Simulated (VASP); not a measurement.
# Be3Te (Pm-3m) in VASP: relaxation of cell and atoms with PBE

Aim: the relaxation of cell and atoms of Be3Te with PBE.

Everything below comes from runs of VASP 6.6.1. Logs are shortened: lines on timing, memory, paths and dates and some standing lists are left out, and cuts for length are marked.

## Step 1: The cell of the first run

Symmetry: Pm-3m, No. 221, cubic system. The conventional cell has a = 3.791 Å, b = 3.791 Å, c = 3.791 Å, α = 90.00°, β = 90.00°, γ = 90.00°. Within 3.5 Å of Be (site symmetry 4/mmm) lie 8 Be at 2.68 Å and 4 Te at 2.68 Å. Te (site symmetry m-3m) has 12 Be at 2.68 Å within 3.5 Å.

The cell was generated, and may not be a known phase.

## Step 2: Relaxation of cell and atoms, PBE

Contents of INCAR:

```
SYSTEM = Be3Te
ALGO = Normal ; EDIFF = 1E-7
EDIFFG = -0.08 ; ENCUT = 600
GGA = PE ; GGA_COMPAT = .FALSE.
IBRION = 2 ; ISIF = 3
ISMEAR = 0 ; LASPH = .TRUE.
LCHARG = .FALSE. ; LREAL = .FALSE.
LWAVE = .FALSE. ; NELM = 120
NELMIN = 4 ; NSW = 36
PREC = Accurate ; SIGMA = 0.2
```

Contents of KPOINTS:

```
k-points
0
G
  5 5 5
  0 0 0
```

Contents of POSCAR:

```
Be3Te
1.0
    3.7906279700      0.0000000000      0.0000000000
    0.0000000000      3.7906279700      0.0000000000
    0.0000000000      0.0000000000      3.7906279700
Be Te
3 1
Direct
    0.0000000000      0.5000000000      0.5000000000
    0.5000000000      0.0000000000      0.5000000000
    0.5000000000      0.5000000000      0.0000000000
    0.0000000000      0.0000000000      0.0000000000
```

Potentials or basis: VASP PAW PBE potentials, release 64 (Be, Te).

Run with:

```bash
$ cat potpaw_PBE.64/Be/POTCAR potpaw_PBE.64/Te/POTCAR > POTCAR
$ mpirun -np 1 vasp_std > vasp.out
```

OUTCAR:

```text
SYSTEM = Be3Te
   EDIFF = 1E-7
   EDIFFG = -0.08
   ENCUT = 600
   GGA = PE
   IBRION = 2
   ISIF = 3
   ISMEAR = 0
   LASPH = .TRUE.
   LREAL = .FALSE.
   NELM = 120
   NELMIN = 4
   NSW = 36
   PREC = Accurate

 ion  position               nearest neighbor table
   1  0.000  0.500  0.500-   4 2.68   4 2.68   4 2.68   4 2.68
   2  0.500  0.000  0.500-   4 2.68   4 2.68   4 2.68   4 2.68
   3  0.500  0.500  0.000-   4 2.68   4 2.68   4 2.68   4 2.68
   4  0.000  0.000  0.000-   1 2.68   2 2.68   3 2.68   1 2.68   2 2.68   1 2.68   3 2.68   1 2.68
                             2 2.68   3 2.68   2 2.68   3 2.68

  LATTYP: Found a simple cubic cell.
 ALAT       =     3.7906279700

  Lattice vectors:

 A1 = (   3.7906279700,   0.0000000000,   0.0000000000)
 A2 = (   0.0000000000,   3.7906279700,   0.0000000000)
 A3 = (   0.0000000000,   0.0000000000,   3.7906279700)

Analysis of symmetry for initial positions (statically):
=====================================================================
 Subroutine PRICEL returns:
 Original cell was already a primitive cell.

 Routine SETGRP: Setting up the symmetry group for a
 simple cubic supercell.

 Subroutine GETGRP returns: Found 48 space group operations
 (whereof 48 operations were pure point group operations)
 out of a pool of 48 trial point group operations.

The static configuration has the point symmetry O_h .

Analysis of symmetry for dynamics (positions and initial velocities):
=====================================================================
 Subroutine PRICEL returns:
 Original cell was already a primitive cell.

 Routine SETGRP: Setting up the symmetry group for a
 simple cubic supercell.

 Subroutine GETGRP returns: Found 48 space group operations
 (whereof 48 operations were pure point group operations)
 out of a pool of 48 trial point group operations.

The dynamic configuration has the point symmetry O_h .

 Subroutine INISYM returns: Found 48 space group operations
 (whereof 48 operations are pure point group operations),
 and found     1 'primitive' translations

----------------------------------------------------------------------------------------

                                     Primitive cell

  volume of cell :      54.4670

  direct lattice vectors                    reciprocal lattice vectors
     3.790627970  0.000000000  0.000000000     0.263808532  0.000000000  0.000000000
     0.000000000  3.790627970  0.000000000     0.000000000  0.263808532  0.000000000
     0.000000000  0.000000000  3.790627970     0.000000000  0.000000000  0.263808532

  length of vectors
     3.790627970  3.790627970  3.790627970     0.263808532  0.263808532  0.263808532

  position of ions in fractional coordinates (direct lattice)
     0.000000000  0.500000000  0.500000000
     0.500000000  0.000000000  0.500000000
     0.500000000  0.500000000  0.000000000
     0.000000000  0.000000000  0.000000000

  ion indices of the primitive-cell ions
   primitive index   ion index
                 1           1
                 2           2
                 3           3
                 4           4

----------------------------------------------------------------------------------------

 KPOINTS: k-points

Automatic generation of k-mesh.
 Grid dimensions read from file:
 generate k-points for:    5    5    5

 Generating k-lattice:

  Cartesian coordinates                     Fractional coordinates (reciprocal lattice)
     0.052761706  0.000000000  0.000000000     0.200000000  0.000000000  0.000000000
     0.000000000  0.052761706  0.000000000     0.000000000  0.200000000  0.000000000
     0.000000000  0.000000000  0.052761706     0.000000000  0.000000000  0.200000000

  Length of vectors
     0.052761706  0.052761706  0.052761706

  Shift w.r.t. Gamma in fractional coordinates (k-lattice)
     0.000000000  0.000000000  0.000000000

 Subroutine IBZKPT returns following result:
 ===========================================

 Found     10 irreducible k-points:

 Following reciprocal coordinates:
            Coordinates               Weight
  0.000000  0.000000  0.000000      1.000000
  0.200000  0.000000  0.000000      6.000000
  0.400000  0.000000  0.000000      6.000000
  0.200000  0.200000  0.000000     12.000000
  0.400000  0.200000  0.000000     24.000000
  0.400000  0.400000  0.000000     12.000000
  0.200000  0.200000  0.200000      8.000000
  0.400000  0.200000  0.200000     24.000000
  0.400000  0.400000  0.200000     24.000000
  0.400000  0.400000  0.400000      8.000000
   k-points           NKPTS =     10   k-points in BZ     NKDIM =     10   number of bands    NBANDS=     10
   number of dos      NEDOS =    301   number of ions     NIONS =      4
   total plane-waves  NPLWV =  27000
   dimension x,y,z NGX =    30 NGY =   30 NGZ =   30
   dimension x,y,z NGXF=    60 NGYF=   60 NGZF=   60
   ions per type =               3   1
   NGX,Y,Z   is equivalent  to a cutoff of  13.16, 13.16, 13.16 a.u.
   NGXF,Y,Z  is equivalent  to a cutoff of  26.31, 26.31, 26.31 a.u.
 SYSTEM =  Be3Te
   PREC   = accura    normal or accurate (medium, high low for compatibility)
   ISTART =      0    job   : 0-new  1-cont  2-samecut
   ICHARG =      2    charge: 1-file 2-atom 10-const
   ISPIN  =      1    spin polarized calculation?
   LNONCOLLINEAR =      F non collinear calculations
   LSORBIT =      F    spin-orbit coupling
   LASPH  =      T    aspherical Exc in radial PAW
   ENCUT  =  600.0 eV  44.10 Ry    6.64 a.u.   7.57  7.57  7.57*2*pi/ulx,y,z
   NELM   =    120;   NELMIN=  4; NELMDL= -5     # of ELM steps
   EDIFF  = 0.1E-06   stopping-criterion for ELM
   LREAL  =      F    real-space projection
   EDIFFG = -.8E-01   stopping-criterion for IOM
   NSW    =     36    number of steps for IOM
   IBRION =      2    ionic relax: 0-MD 1-quasi-New 2-CG
   NFREE  =      1    steps in history (QN), initial steepest desc. (CG)
   ISIF   =      3    stress and relaxation
   ISYM   =      2    0-nonsym 1-usesym 2-fastsym
   POTIM  = 0.5000    time-step for ionic-motion
   TEBEG  =    0.0;   TEEND  =   0.0 temperature during run
   PSTRESS=    0.0 pullay stress
   NELECT =      12.0000    total number of electrons
   NUPDOWN=      -1.0000    fix difference up-down
   EMIN   =  10.00;   EMAX   =-10.00  energy-range for DOS
   EFERMI =   0.00;   METHOD = LEGACY
   ISMEAR =     0;   SIGMA  =   0.20  broadening in eV -4-tet -1-fermi 0-gaus
   EFERMI_NEDOS =   21; number of points for ismear=-14 and -15
   IALGO  =     38    algorithm
   IMIX   =      4    mixing-type and parameters
     AMIX     =   0.40;   BMIX     =  1.00
     AMIX_MAG =   1.60;   BMIX_MAG =  1.00
  volume/ion in A,a.u.               =      13.62        91.89
  Fermi-wavevector in a.u.,A,eV,Ry     =   0.988760  1.868485 13.301677  0.977646
  Thomas-Fermi vector in A             =   2.120310
   LORBIT       =      0    0 simple, 1 ext, 2 COOP (PROOUT), +10 PAW based schemes
   GGA     = PE    functional components
   LHFCALC =     F    Hartree Fock is set to
   AEXX    =    0.0000 exact exchange contribution
   IVDW    =     0    specifies the selected vdW correction
   LEPSILON=     F    determine dielectric tensor
   LRPA    =     F    only Hartree local field effects (RPA)
 conjugate gradient relaxation of ions
 non-spin polarized calculation
 Gauss-broadening in eV      SIGMA  =   0.20
  energy-cutoff  :      600.00
  volume of cell :       54.47
 maximum number of plane-waves:      1839
 NGX is ok and might be reduce to    30
   NGX = 15   NGY = 15   NGZ = 15

--------------------------------------- Ionic step        1  -------------------------------------------

 number of electron      12.0000001 magnetization

 Free energy of the ion-electron system (eV)
  ---------------------------------------------------
  ext. energy  EPLUGINS =         0.00000000
  ---------------------------------------------------
  free energy    TOTEN  =       -11.06583388 eV

  energy without entropy =      -11.01397275  energy(sigma->0) =      -11.03990332

------------------------ aborting loop because EDIFF is reached ----------------------------------------

  FORCE on cell =-STRESS in cart. coord.  units (eV):
  Direction    XX          YY          ZZ          XY          YZ          ZX
  --------------------------------------------------------------------------------------
  -------------------------------------------------------------------------------------
  Total        0.7057691      0.7057691      0.7057691      0.0000000      0.0000000      0.0000000
  in kB       20.7605915     20.7605915     20.7605915      0.0000000      0.0000000      0.0000000
  external PRESSURE =      20.7605915 kB  Pullay stress =       0.0000000 kB

 VOLUME and BASIS-vectors are now :
 -----------------------------------------------------------------------------
  energy-cutoff  :      600.00
  volume of cell :       54.47
      direct lattice vectors                 reciprocal lattice vectors
     3.790627970  0.000000000  0.000000000     0.263808532  0.000000000  0.000000000
     0.000000000  3.790627970  0.000000000     0.000000000  0.263808532  0.000000000
     0.000000000  0.000000000  3.790627970     0.000000000  0.000000000  0.263808532

 POSITION                                       TOTAL-FORCE (eV/Angst)
 -----------------------------------------------------------------------------------
      0.00000      1.89531      1.89531         0.000000      0.000000      0.000000
      1.89531      0.00000      1.89531         0.000000      0.000000      0.000000
      1.89531      1.89531      0.00000         0.000000      0.000000      0.000000
      0.00000      0.00000      0.00000         0.000000      0.000000      0.000000
 -----------------------------------------------------------------------------------
    total drift:                               -0.000000     -0.000000      0.000000

  FREE ENERGIE OF THE ION-ELECTRON SYSTEM (eV)
  ---------------------------------------------------
  free  energy   TOTEN  =       -11.0658338807 eV

  energy  without entropy=      -11.0139727520  energy(sigma->0) =      -11.03990332

--------------------------------------- Ionic step        2  -------------------------------------------

 number of electron      12.0000001 magnetization

 Free energy of the ion-electron system (eV)
  ---------------------------------------------------
  ext. energy  EPLUGINS =         0.00000000
  ---------------------------------------------------
  free energy    TOTEN  =       -11.07650259 eV

  energy without entropy =      -11.02912775  energy(sigma->0) =      -11.05281517

 E-fermi :   7.8904     XC(G=0): -10.1936

 val. band max:        7.8762460621   @ k =   0.2000   0.2000   0.0000
 cond. band min:       7.9032576113   @ k =   0.0000   0.0000   0.0000
 fundamental gap:      0.0270115492
 Fermi energy:         7.8903522120

 k-point     1 :       0.0000    0.0000    0.0000
  band No.  band energies     occupation
      1      -6.6183      2.00000
      2       3.2011      2.00000
      3       3.2011      2.00000
      4       3.2011      2.00000
      5       4.8197      2.00000
      6       7.9033      0.92729
      7       7.9033      0.92729
      8      12.0276      0.00000
      9      12.0276      0.00000
     10      12.0276      0.00000

 k-point     2 :       0.2000    0.0000    0.0000
  band No.  band energies     occupation
      1      -6.3724      2.00000
      2       1.1833      2.00000
      3       3.5621      2.00000
      4       3.5621      2.00000
      5       5.8655      2.00000
      6       8.0186      0.36450
      7       9.9849      0.00000
      8      10.2305      0.00000
      9      10.2305      0.00000
     10      10.7456      0.00000
[... 92 lines left out ...]
 k-point    10 :       0.4000    0.4000    0.4000
  band No.  band energies     occupation
      1      -4.2747      2.00000
      2       1.1665      2.00000
      3       1.1665      2.00000
      4       1.1775      2.00000
      5       3.9406      2.00000
      6       5.9025      2.00000
      7       5.9025      2.00000
      8       7.2278      2.00000
      9      15.1504      0.00000
     10      15.6584      0.00000

------------------------ aborting loop because EDIFF is reached ----------------------------------------

  FORCE on cell =-STRESS in cart. coord.  units (eV):
  Direction    XX          YY          ZZ          XY          YZ          ZX
  --------------------------------------------------------------------------------------
  -------------------------------------------------------------------------------------
  Total        0.1367335      0.1367335      0.1367335     -0.0000000      0.0000000     -0.0000000
  in kB        3.9211067      3.9211067      3.9211067     -0.0000000      0.0000000     -0.0000000
  external PRESSURE =       3.9211067 kB  Pullay stress =       0.0000000 kB

 VOLUME and BASIS-vectors are now :
 -----------------------------------------------------------------------------
  energy-cutoff  :      600.00
  volume of cell :       55.87
      direct lattice vectors                 reciprocal lattice vectors
     3.822893960  0.000000000  0.000000000     0.261581935 -0.000000000  0.000000000
     0.000000000  3.822893960  0.000000000    -0.000000000  0.261581935 -0.000000000
    -0.000000000  0.000000000  3.822893960    -0.000000000 -0.000000000  0.261581935

 POSITION                                       TOTAL-FORCE (eV/Angst)
 -----------------------------------------------------------------------------------
     -0.00000      1.91145      1.91145         0.000000      0.000000      0.000000
      1.91145      0.00000      1.91145        -0.000000      0.000000      0.000000
      1.91145      1.91145      0.00000         0.000000      0.000000      0.000000
      0.00000      0.00000      0.00000        -0.000000      0.000000      0.000000
 -----------------------------------------------------------------------------------
    total drift:                               -0.000000     -0.000000      0.000000

  FREE ENERGIE OF THE ION-ELECTRON SYSTEM (eV)
  ---------------------------------------------------
  free  energy   TOTEN  =       -11.0765025925 eV

  energy  without entropy=      -11.0291277546  energy(sigma->0) =      -11.05281517

 reached required accuracy - stopping structural energy minimisation
```

Wall time 12 s (1 thread of Intel Xeon 8481C, shared host); peak memory 0.17 GiB.

Results:

```yaml
Free_energy: -11.0765 eV
Relaxed_volume: 13.97 Å³/atom
Relaxed_cell: a = 3.823 Å, b = 3.823 Å, c = 3.823 Å, α = 90.00°, β = 90.00°, γ = 90.00°
Space_group_after_relaxing_to_0.1_Å: Pm-3m (No. 221)
Energy_gained_by_relaxing: 2.7 meV/atom
Ionic_steps: 2
Pressure_after_relaxing: 0.4 GPa
Band_gap_on_the_k_mesh: zero (bands 6 and 7 overlap by 2.80 eV)
```

Step by step:
| step | energy change (eV) | largest force (eV/Å) | pressure (GPa) | volume (Å³) |
| --- | --- | --- | --- | --- |
| 1 | 0.0000 | 0.0000 | 2.08 | 54.47 |
| 2 | -0.0107 | 0.0000 | 0.39 | 55.87 |

Final structure:
```cif
data_structure
_symmetry_space_group_name_H-M 'P 1'
_symmetry_Int_Tables_number 1
_cell_length_a 3.8229
_cell_length_b 3.8229
_cell_length_c 3.8229
_cell_angle_alpha 90.000
_cell_angle_beta 90.000
_cell_angle_gamma 90.000
_cell_volume 55.87
loop_
_atom_site_label
_atom_site_type_symbol
_atom_site_fract_x
_atom_site_fract_y
_atom_site_fract_z
_atom_site_occupancy
Be1 Be 0.00000 0.50000 0.50000 1
Be2 Be 0.50000 0.00000 0.50000 1
Be3 Be 0.50000 0.50000 0.00000 1
Te1 Te 0.00000 0.00000 0.00000 1
```

Levels at points of the mesh, in eV from the Fermi level:
```csv
k point,band 1,band 2,band 3,band 4,band 5,band 6,band 7,band 8,band 9,band 10
"(0.00, 0.00, 0.00)",-14.51,-4.69,-4.69,-4.69,-3.07,0.01,0.01,4.14,4.14,4.14
```

Caveat: spin-orbit coupling is left out, which moves the levels of the heavy elements.

The gap in the log of VASP goes by the Fermi energy; the results here count the filled bands.